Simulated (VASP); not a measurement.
Set up this calculation in VASP 6.6.1, as the native input.

* Task: single point
* Functional: PBEsol
* Potentials or basis: VASP PAW PBE potentials, release 64 (W_sv, Se)
* Cutoff: 520 eV
* k mesh: 9 × 9 × 2
* Occupations: gaussian, width 0.05 eV
* Spin: no spin polarisation
* Dipole correction: no
* Further INCAR settings: ALGO = Normal; EDIFF = 1e-07; NBANDS = 35

The structure of WSe2 lies in POSCAR:

```
WSe2
1.0
   -3.2711504052      0.0000000000      0.0000000000
   -1.6355752026     -2.8328993505      0.0000000000
   -0.8179511588     -0.4722443217     13.2206689562
W Se
2 4
Direct
    0.2394312233      0.2394312233      0.5633000000
    0.6561145567      0.6561145567      0.0633000000
    0.1771877469      0.1771877469      0.9366861811
    0.5938710803      0.5938710803      0.4366861811
    0.3016746997      0.3016746997      0.1899138189
    0.5516580331      0.5516580331      0.6899138189
```

This cell differs from its parent crystal: the part above a cut slid along it.

One way to write it, as run:

INCAR

```
ALGO     = Normal         # electronic algorithm
EDIFF    = 1E-7           # SCF threshold, eV
ENCUT    = 520            # plane-wave cutoff, eV
GGA      = PS             # functional
ISIF     = 2              # what is computed and relaxed
ISMEAR   = 0              # smearing method
LASPH    = True           # aspherical terms in the spheres
LCHARG   = False          # write CHGCAR
LREAL    = False          # projectors in reciprocal space
LWAVE    = False          # write WAVECAR
NBANDS   = 35             # bands
NELM     = 80             # most SCF steps
PREC     = Accurate       # precision mode
SIGMA    = 0.05           # smearing width, eV
```

KPOINTS

```
k-points
0
Gamma
  9 9 2
```

Potentials or basis: VASP PAW PBE potentials, release 64 (W_sv, Se).

Launch:

```sh
$ cat potpaw_PBE.64/W_sv/POTCAR potpaw_PBE.64/Se/POTCAR > POTCAR
$ mpirun -np 1 vasp_std > vasp.out
```

Results of the run:

```json
{"Pressure": "4.8 GPa", "Largest force": "3.777 eV/Å", "Band gap on the k mesh": "zero (bands 26 and 27 overlap by 0.02 eV)"}
```

Caveat: the cell differs from its parent crystal (the part above a cut slid along it); the stress differs along the axes, from 1 to 9 GPa; the PAW data sets were made with another functional, which shifts forces and pressure a little; spin-orbit coupling is left out, which moves the levels of the heavy elements; this functional lacks dispersion, which binds layers or chains, so the pressure and a relaxed spacing across them are unreliable.

It took 2.3 min on 1 thread of AMD EPYC 9R45 96-Core Processor (Zen 5), with other jobs on the host, peak memory 0.31 GiB.
